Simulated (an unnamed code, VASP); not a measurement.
One calculation of InGa2P3, two programs

INCAR

```
SYSTEM = InGa2P3
ALGO     = Normal         ! electronic algorithm
EDIFF    = 1E-7           ! SCF threshold, eV
EDIFFG   = -0.01          ! ionic threshold
ENCUT    = 600            ! plane-wave cutoff, eV
GGA      = PE             ! functional
IBRION   = 2              ! ionic algorithm
ISIF     = 3              ! what is computed and relaxed
ISMEAR   = 0              ! smearing method
KPAR     = 2            
LASPH    = .TRUE.         ! aspherical terms in the spheres
LCHARG   = .FALSE.        ! write CHGCAR
LREAL    = .FALSE.        ! projectors in reciprocal space
LWAVE    = .FALSE.        ! write WAVECAR
NELM     = 80             ! most SCF steps
NSW      = 100            ! ionic steps
PREC     = Accurate       ! precision mode
SIGMA    = 0.02           ! smearing width, eV
```

KPOINTS

```
k-points
0
G
  10 10 10
  0 0 0
```

The input POSCAR:

```
InGa2P3
1.0
   -1.9967299988      1.9967299988      8.5116929832
    1.9967299988     -1.9967299988      8.5116929832
    1.9967299988      1.9967299988     -8.5116929832
In Ga P
1 2 3
Direct
    0.0000000000      0.0000000000      0.0000000000
    0.6709666442      0.6709666442      0.0000000000
    0.3290333558      0.3290333558      0.0000000000
    0.9071899766      0.4071899766      0.5000000000
    0.2500000000      0.7500000000      0.5000000000
    0.5928100234      0.0928100234      0.5000000000
```

Input for the unnamed code:

```yaml
crystal:
  lattice:
    - [-1.9967299988, 1.9967299988, 8.5116929832]
    - [1.9967299988, -1.9967299988, 8.5116929832]
    - [1.9967299988, 1.9967299988, -8.5116929832]
  atoms:
    - { symbol: In, position: [0.0, 0.0, 0.0] }
    - { symbol: Ga, position: [0.6709666442, 0.6709666442, 0.0] }
    - { symbol: Ga, position: [0.3290333558, 0.3290333558, 0.0] }
    - { symbol: P, position: [0.9071899766, 0.4071899766, 0.5] }
    - { symbol: P, position: [0.25, 0.75, 0.5] }
    - { symbol: P, position: [0.5928100234, 0.0928100234, 0.5] }
basis:
  ecutwfc: 420
kpoints:
  mp_grid: { grid: [10, 10, 10] }
hamiltonian:
  xc: pbe
scf:
  occupations: { method: gaussian, width: 0.02 }
output:
  forces: true
  stress: true
  eigenvalues: true
relax:
  adjacent_minimum: "off"
  f_tol: 0.01
  max_steps: 80
  cell: { stress_tol: 0.05 }
```

Alike in both runs: task relaxation of cell and atoms; functional PBE; k mesh 10 × 10 × 10; occupations gaussian, width 0.02 eV; no spin polarisation.

|  | VASP | unnamed code |
| --- | --- | --- |
| version | VASP 6.6.1 | unnamed code |
| potentials or method | VASP PAW PBE potentials, release 64 (In_d, Ga_d, P) | scalar-relativistic, plane waves, PAW |
| plane-wave cutoff (eV) | 600 | 420 |
| valence electrons in the cell | 54 | 54 |

The unnamed code gave:

- gap on the k mesh at the Fermi level, each at its own relaxed structure (eV): 0.99
- relaxed volume (Å³/atom): 22.63
- relaxed length of the cell vector where the two differ most in proportion (Å): 8.989

Which values does VASP return?

gap on the k mesh at the Fermi level, each at its own relaxed structure (eV): 0.98; relaxed volume (Å³/atom): 22.63; relaxed length of the cell vector where the two differ most in proportion (Å): 8.985.

How long it took:

- unnamed code: 151 s of wall time on 1 thread of an Intel Xeon at 2.7 GHz, started by `dft run input.yaml --threads 1 --pin off --max-ram 2560MiB --backend cpu --events-out ev --progress --plain --runs-dir out`.

Each run was timed once on a host shared with other jobs, which can slow it. The unnamed code's time covers its whole relaxation, of 3 steps. The unnamed code was a development build.
